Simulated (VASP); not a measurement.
# ScGa3P2 (P6/mmm) in VASP: single point with PBE

Aim: the single point of ScGa3P2 with PBE.

Program: VASP 6.6.1. These are calculated values, not measurements. Logs are shortened: lines on timing, memory, paths and dates and some standing lists are left out, and cuts for length are marked.

## (1) The cell of the first run

It takes space group P6/mmm (No. 191, hexagonal). Conventional cell: a = 5.609 Å, b = 5.609 Å, c = 6.830 Å, α = 90.00°, β = 90.00°, γ = 120.00°. Sc (site symmetry 6/mmm) has 2 P at 2.37 Å within 3.1 Å. Within 3.7 Å of Ga (site symmetry mmm) lie 4 Ga at 2.80 Å and 4 P at 2.99 Å. Within 2.8 Å of P (site symmetry 6mm) lie 1 P at 2.10 Å and 1 Sc at 2.37 Å.

The cell was generated, and may not be a known phase.

## (2) Single point, PBE, collinear spin

File INCAR:

```
ALGO     = Normal         # electronic algorithm
EDIFF    = 1E-6           # SCF threshold, eV
ENCUT    = 520            # plane-wave cutoff, eV
GGA      = PE             # functional
ISIF     = 2              # what is computed and relaxed
ISMEAR   = 0              # smearing method
ISPIN    = 2              # spin polarisation
LASPH    = True           # aspherical terms in the spheres
LCHARG   = True           # write CHGCAR
LELF     = True           # ELF
LMAXMIX  = 4              # l up to which the mixer works
LORBIT   = 11             # projections on sites
LREAL    = False          # projectors in reciprocal space
LVHAR    = True         
LWAVE    = False          # write WAVECAR
MAGMOM   = 1 0 0 0 0 0    # initial moments
NBANDS   = 43             # bands
NELM     = 150            # most SCF steps
PREC     = Accurate       # precision mode
SIGMA    = 0.1            # smearing width, eV
```

File KPOINTS:

```
k-points
0
Gamma
  6 6 4
```

File POSCAR:

```
ScGa3P2
1.0
    5.6092095166      0.0000000000      0.0000000000
   -2.8046047583      4.8577179365      0.0000000000
    0.0000000000      0.0000000000      6.8296800159
Sc Ga P
1 3 2
Direct
    0.0000000000      0.0000000000      0.0000000000
    0.5000000000      0.0000000000      0.5000000000
    0.0000000000      0.5000000000      0.5000000000
    0.5000000000      0.5000000000      0.5000000000
    0.0000000000      0.0000000000      0.3463647006
    0.0000000000      0.0000000000      0.6536352994
```

Potentials or basis: VASP PAW PBE potentials, release 64 (Sc_sv, Ga_d, P).

Command:

```console
$ cat potpaw_PBE.64/Sc_sv/POTCAR potpaw_PBE.64/Ga_d/POTCAR potpaw_PBE.64/P/POTCAR > POTCAR
$ mpirun -np 1 vasp_std > vasp.out
```

OUTCAR:

```text
EDIFF = 1E-6
   ENCUT = 520
   GGA = PE
   ISIF = 2
   ISMEAR = 0
   ISPIN = 2
   LASPH = True
   LORBIT = 11
   LREAL = False
   NELM = 150
   PREC = Accurate

 ion  position               nearest neighbor table
   1  0.000  0.000  0.000-   5 2.37   6 2.37
   2  0.500  0.000  0.500-   3 2.80   4 2.80   4 2.80   3 2.80
   3  0.000  0.500  0.500-   2 2.80   2 2.80   4 2.80   4 2.80
   4  0.500  0.500  0.500-   2 2.80   2 2.80   3 2.80   3 2.80
   5  0.000  0.000  0.346-   6 2.10   1 2.37
   6  0.000  0.000  0.654-   5 2.10   1 2.37

  LATTYP: Found a hexagonal cell.
 ALAT       =     5.6092095166
 C/A-ratio  =     1.2175833325

  Lattice vectors:

 A1 = (   5.6092095166,   0.0000000000,   0.0000000000)
 A2 = (  -2.8046047583,   4.8577179365,   0.0000000000)
 A3 = (   0.0000000000,   0.0000000000,   6.8296800159)

Analysis of symmetry for initial positions (statically):
=====================================================================
 Subroutine PRICEL returns:
 Original cell was already a primitive cell.

 Routine SETGRP: Setting up the symmetry group for a
 hexagonal supercell.

 Subroutine GETGRP returns: Found 24 space group operations
 (whereof 24 operations were pure point group operations)
 out of a pool of 24 trial point group operations.

The static configuration has the point symmetry D_6h.

Analysis of symmetry for dynamics (positions and initial velocities):
=====================================================================
 Subroutine PRICEL returns:
 Original cell was already a primitive cell.

 Routine SETGRP: Setting up the symmetry group for a
 hexagonal supercell.

 Subroutine GETGRP returns: Found 24 space group operations
 (whereof 24 operations were pure point group operations)
 out of a pool of 24 trial point group operations.

The dynamic configuration has the point symmetry D_6h.

Analysis of structural, dynamic, and magnetic symmetry:
=====================================================================
 Subroutine PRICEL returns:
 Original cell was already a primitive cell.

 Routine SETGRP: Setting up the symmetry group for a
 hexagonal supercell.

 Subroutine GETGRP returns: Found 24 space group operations
 (whereof 24 operations were pure point group operations)
 out of a pool of 24 trial point group operations.

The overall configuration has the point symmetry D_6h.

 Subroutine INISYM returns: Found 24 space group operations
 (whereof 24 operations are pure point group operations),
 and found     1 'primitive' translations

----------------------------------------------------------------------------------------

                                     Primitive cell

  volume of cell :     186.0948

  direct lattice vectors                    reciprocal lattice vectors
     5.609209517  0.000000000  0.000000000     0.178278240  0.102928990  0.000000000
    -2.804604758  4.857717937  0.000000000     0.000000000  0.205857980  0.000000000
     0.000000000  0.000000000  6.829680016     0.000000000  0.000000000  0.146419744

  length of vectors
     5.609209517  5.609209517  6.829680016     0.205857980  0.205857980  0.146419744

  position of ions in fractional coordinates (direct lattice)
     0.000000000  0.000000000  0.000000000
     0.500000000  0.000000000  0.500000000
     0.000000000  0.500000000  0.500000000
     0.500000000  0.500000000  0.500000000
     0.000000000  0.000000000  0.346364701
     0.000000000  0.000000000  0.653635299

  ion indices of the primitive-cell ions
   primitive index   ion index
                 1           1
                 2           2
                 3           3
                 4           4
                 5           5
                 6           6

----------------------------------------------------------------------------------------

 KPOINTS: k-points

[... 24 lines left out ...]
  0.000000  0.000000  0.000000      1.000000
  0.166667  0.000000  0.000000      6.000000
  0.333333  0.000000  0.000000      6.000000
  0.500000  0.000000  0.000000      3.000000
  0.166667  0.166667  0.000000      6.000000
  0.333333  0.166667  0.000000     12.000000
[... 13 lines left out ...]
  0.333333  0.166667  0.500000     12.000000
  0.333333  0.333333  0.500000      2.000000
   k-points           NKPTS =     21   k-points in BZ     NKDIM =     21   number of bands    NBANDS=     43
   number of dos      NEDOS =    301   number of ions     NIONS =      6
   total plane-waves  NPLWV =  95256
   dimension x,y,z NGX =    42 NGY =   42 NGZ =   54
   dimension x,y,z NGXF=    84 NGYF=   84 NGZF=  108
   ions per type =               1   3   2
   NGX,Y,Z   is equivalent  to a cutoff of  12.45, 12.45, 13.14 a.u.
   NGXF,Y,Z  is equivalent  to a cutoff of  24.90, 24.90, 26.29 a.u.
 SYSTEM =  unknown system
   PREC   = accura    normal or accurate (medium, high low for compatibility)
   ISTART =      0    job   : 0-new  1-cont  2-samecut
   ICHARG =      2    charge: 1-file 2-atom 10-const
   ISPIN  =      2    spin polarized calculation?
   LNONCOLLINEAR =      F non collinear calculations
   LSORBIT =      F    spin-orbit coupling
   LASPH  =      T    aspherical Exc in radial PAW
   ENCUT  =  520.0 eV  38.22 Ry    6.18 a.u.  10.43 10.43 12.70*2*pi/ulx,y,z
   NELM   =    150;   NELMIN=  2; NELMDL= -5     # of ELM steps
   EDIFF  = 0.1E-05   stopping-criterion for ELM
   LREAL  =      F    real-space projection
   EDIFFG = 0.1E-04   stopping-criterion for IOM
   NSW    =      0    number of steps for IOM
   IBRION =     -1    ionic relax: 0-MD 1-quasi-New 2-CG
   NFREE  =      0    steps in history (QN), initial steepest desc. (CG)
   ISIF   =      2    stress and relaxation
   ISYM   =      2    0-nonsym 1-usesym 2-fastsym
   POTIM  = 0.5000    time-step for ionic-motion
   TEBEG  =    0.0;   TEEND  =   0.0 temperature during run
   PSTRESS=    0.0 pullay stress
   NELECT =      60.0000    total number of electrons
   NUPDOWN=      -1.0000    fix difference up-down
   EMIN   =  10.00;   EMAX   =-10.00  energy-range for DOS
   EFERMI =   0.00;   METHOD = LEGACY
   ISMEAR =     0;   SIGMA  =   0.10  broadening in eV -4-tet -1-fermi 0-gaus
   EFERMI_NEDOS =   21; number of points for ismear=-14 and -15
   IALGO  =     38    algorithm
   IMIX   =      4    mixing-type and parameters
     AMIX     =   0.40;   BMIX     =  1.00
     AMIX_MAG =   1.60;   BMIX_MAG =  1.00
  volume/ion in A,a.u.               =      31.02       209.30
  Fermi-wavevector in a.u.,A,eV,Ry     =   1.122571  2.121352 17.145594  1.260166
  Thomas-Fermi vector in A             =   2.259232
   LORBIT       =     11    0 simple, 1 ext, 2 COOP (PROOUT), +10 PAW based schemes
   GGA     = PE    functional components
   LHFCALC =     F    Hartree Fock is set to
   AEXX    =    0.0000 exact exchange contribution
   IVDW    =     0    specifies the selected vdW correction
   LEPSILON=     F    determine dielectric tensor
   LRPA    =     F    only Hartree local field effects (RPA)
 spin polarized calculation
 Gauss-broadening in eV      SIGMA  =   0.10
  energy-cutoff  :      520.00
  volume of cell :      186.09
 maximum number of plane-waves:      5065
 NGX is ok and might be reduce to    42

 number of electron      60.0000003 magnetization       0.0019387

 Free energy of the ion-electron system (eV)
  ---------------------------------------------------
  ext. energy  EPLUGINS =         0.00000000
  ---------------------------------------------------
  free energy    TOTEN  =       -23.60403018 eV

  energy without entropy =      -23.59076716  energy(sigma->0) =      -23.59739867

 E-fermi :   2.5866     XC(G=0):  -8.0352

 val. band max:        2.4960515370   @ k =   0.3333   0.1667   0.5000
 cond. band min:       2.6174297311   @ k =   0.3333   0.0000   0.5000
 fundamental gap:      0.1213781941
 Fermi energy:         2.5865659507

 spin component 1

 k-point     1 :       0.0000    0.0000    0.0000
  band No.  band energies     occupation
      1     -48.1908      1.00000
      2     -27.0029      1.00000
      3     -27.0029      1.00000
      4     -26.5811      1.00000
      5     -12.7784      1.00000
      6     -12.7013      1.00000
[... 934 lines left out ...]
     41       6.2216      0.00000
     42       6.2216      0.00000
 Fermi energy:         2.5865659507

 spin component 2

 k-point     1 :       0.0000    0.0000    0.0000
  band No.  band energies     occupation
      1     -48.1899      1.00000
      2     -27.0021      1.00000
      3     -27.0021      1.00000
      4     -26.5801      1.00000
      5     -12.7784      1.00000
      6     -12.7013      1.00000
[... 934 lines left out ...]
     41       6.2231      0.00000
     42       6.2231      0.00000
 [bands above 42 left out]

------------------------ aborting loop because EDIFF is reached ----------------------------------------

  FORCE on cell =-STRESS in cart. coord.  units (eV):
  Direction    XX          YY          ZZ          XY          YZ          ZX
  --------------------------------------------------------------------------------------
  -------------------------------------------------------------------------------------
  Total        0.0175609      0.0175609     -0.0141970      0.0000000      0.0000000     -0.0000000
  in kB        0.1511899      0.1511899     -0.1222282      0.0000000      0.0000000     -0.0000000
  external PRESSURE =       0.0600505 kB  Pullay stress =       0.0000000 kB

 VOLUME and BASIS-vectors are now :
 -----------------------------------------------------------------------------
  energy-cutoff  :      520.00
  volume of cell :      186.09
      direct lattice vectors                 reciprocal lattice vectors
     5.609209517  0.000000000  0.000000000     0.178278240  0.102928990  0.000000000
    -2.804604758  4.857717937  0.000000000     0.000000000  0.205857980  0.000000000
     0.000000000  0.000000000  6.829680016     0.000000000  0.000000000  0.146419744

 POSITION                                       TOTAL-FORCE (eV/Angst)
 -----------------------------------------------------------------------------------
      0.00000      0.00000      0.00000         0.000000      0.000000     -0.000000
      2.80460      0.00000      3.41484         0.000000      0.000000     -0.000000
     -1.40230      2.42886      3.41484         0.000000      0.000000     -0.000000
      1.40230      2.42886      3.41484         0.000000      0.000000     -0.000000
      0.00000      0.00000      2.36556        -0.000000     -0.000000      0.095350
      0.00000      0.00000      4.46412        -0.000000      0.000000     -0.095350
 -----------------------------------------------------------------------------------
    total drift:                                0.000000      0.000000     -0.000000

  FREE ENERGIE OF THE ION-ELECTRON SYSTEM (eV)
  ---------------------------------------------------
  free  energy   TOTEN  =       -23.6040301767 eV

  energy  without entropy=      -23.5907671583  energy(sigma->0) =      -23.59739867

 total charge

# of ion       s       p       d       tot
------------------------------------------
    1        2.162   6.086   1.159   9.407
    2        1.100   0.432   9.953  11.485
    3        1.100   0.432   9.953  11.485
    4        1.100   0.432   9.953  11.485
    5        1.062   1.448   0.000   2.510
    6        1.062   1.448   0.000   2.510
--------------------------------------------------
tot          7.586  10.279  31.016  48.880

 magnetization (x)

# of ion       s       p       d       tot
------------------------------------------
    1        0.000   0.000   0.001   0.001
    2        0.000  -0.000   0.000  -0.000
    3        0.000  -0.000   0.000  -0.000
    4        0.000  -0.000   0.000  -0.000
    5       -0.000  -0.000   0.000  -0.000
    6       -0.000  -0.000   0.000  -0.000
--------------------------------------------------
tot          0.000  -0.000   0.001   0.001
```

Wall time 8.3 min (1 thread of Intel Xeon 8481C, shared host); peak memory 0.52 GiB.

What came out:

| Item | Value |
| --- | --- |
| Free energy | -23.6040 eV |
| Pressure | 0.0 GPa |
| Largest force | 0.095 eV/Å |
| Band gap on the k mesh | zero (filled and empty bands overlap) |
| Net moment | 0.00 μB per cell |
| Valence electrons inside the program's atomic spheres | Sc 9.41; Ga 11.48; P 2.51 |

Forces on the atoms (eV/Å):
```
Sc   0.000  0.000  0.000
Ga   0.000  0.000  0.000
Ga   0.000  0.000  0.000
Ga   0.000  0.000  0.000
P    0.000  0.000  0.095
P    0.000  0.000 -0.095
```

Levels at points of the mesh, in eV from the Fermi level:
Spin up:
```
           k point  band 26  band 27  band 28  band 29  band 30  band 31  band 32  band 33  band 34  band 35
(0.00, 0.00, 0.00)    -3.36    -3.36    -2.79    -1.63    -1.63    -0.51    -0.36     0.61     0.61     2.37
(0.50, 0.00, 0.00)    -2.76    -1.89    -1.42    -0.63    -0.53     0.25     0.66     0.93     1.05     1.09
(0.00, 0.00, 0.50)    -3.34    -3.34    -2.79    -1.59    -0.89    -0.89     0.30     0.42     0.42     0.43
(0.50, 0.00, 0.50)    -2.66    -1.74    -1.34    -0.91    -0.45    -0.38     0.46     0.74     0.81     0.85
```
Spin down:
```tsv
k point	band 26	band 27	band 28	band 29	band 30	band 31	band 32	band 33	band 34	band 35
(0.00, 0.00, 0.00)	-3.36	-3.36	-2.79	-1.63	-1.63	-0.51	-0.36	0.61	0.61	2.37
(0.50, 0.00, 0.00)	-2.76	-1.89	-1.42	-0.63	-0.53	0.25	0.67	0.93	1.05	1.09
(0.00, 0.00, 0.50)	-3.34	-3.34	-2.79	-1.59	-0.89	-0.89	0.30	0.42	0.42	0.43
(0.50, 0.00, 0.50)	-2.66	-1.74	-1.34	-0.91	-0.45	-0.38	0.46	0.74	0.81	0.85
```

The gap in the log of VASP goes by the Fermi energy; the results here count the filled bands.